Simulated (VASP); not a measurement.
Write the native input for VASP 6.6.1 that does the following.

```
Task                   : relaxation of cell and atoms
Functional             : PBE
Potentials or basis    : VASP PAW PBE potentials, release 64 (Ag)
Cutoff                 : 500 eV
k mesh                 : 5 × 5 × 5
Occupations            : methfessel-paxton, width 0.05 eV
Spin                   : no spin polarisation
Dipole correction      : no
Further INCAR settings : ALGO = Normal; EDIFF = 1e-07; IBRION = 2; EDIFFG = -0.02; NSW = 80; ISIF = 3
```

The structure of Ag lies in POSCAR:

```
Ag
1.0
    4.0900000000      0.0000000000      0.0000000000
    0.0000000000      4.0900000000      0.0000000000
    0.0000000000      0.0000000000      4.0900000000
Ag
4
Direct
    0.0000000000      0.0000000000      0.0000000000
    0.0000000000      0.5000000000      0.5000000000
    0.5000000000      0.0000000000      0.5000000000
    0.5000000000      0.5000000000      0.0000000000
```

These files were run (other wordings do the same):

INCAR

```
PREC = Accurate
ENCUT = 500
EDIFF = 1E-7
ISMEAR = 1
SIGMA = 0.05
LREAL = False
LASPH = True
NELM = 120
ALGO = Normal
ISIF = 3
LWAVE = False
LCHARG = False
GGA = PE
IBRION = 2
NSW = 80
EDIFFG = -0.02
GGA_COMPAT = False
NELMIN = 4
```

KPOINTS

```
Automatic mesh
0
Gamma
  5 5 5
```

Potentials or basis: VASP PAW PBE potentials, release 64 (Ag).

Command:

```bash
$ cat potpaw_PBE.64/Ag/POTCAR > POTCAR
$ mpirun -np 1 vasp_std > vasp.out
```

Results of the run:

- Relaxed volume: 17.99 Å³/atom
- Relaxed cell: a = 4.160 Å, b = 4.160 Å, c = 4.160 Å, α = 90.00°, β = 90.00°, γ = 90.00°
- Space group after relaxing (to 0.1 Å): Fm-3m (No. 225)
- Energy gained by relaxing: 13.5 meV/atom
- Ionic steps: 3
- Pressure after relaxing: 0.0 GPa
- Band gap on the k mesh: zero (bands 22 and 23 overlap by 2.10 eV)

Wall time 40 s on 1 thread of Intel(R) Xeon(R) Processor (Emerald Rapids), on a shared host, peak memory 0.17 GiB.
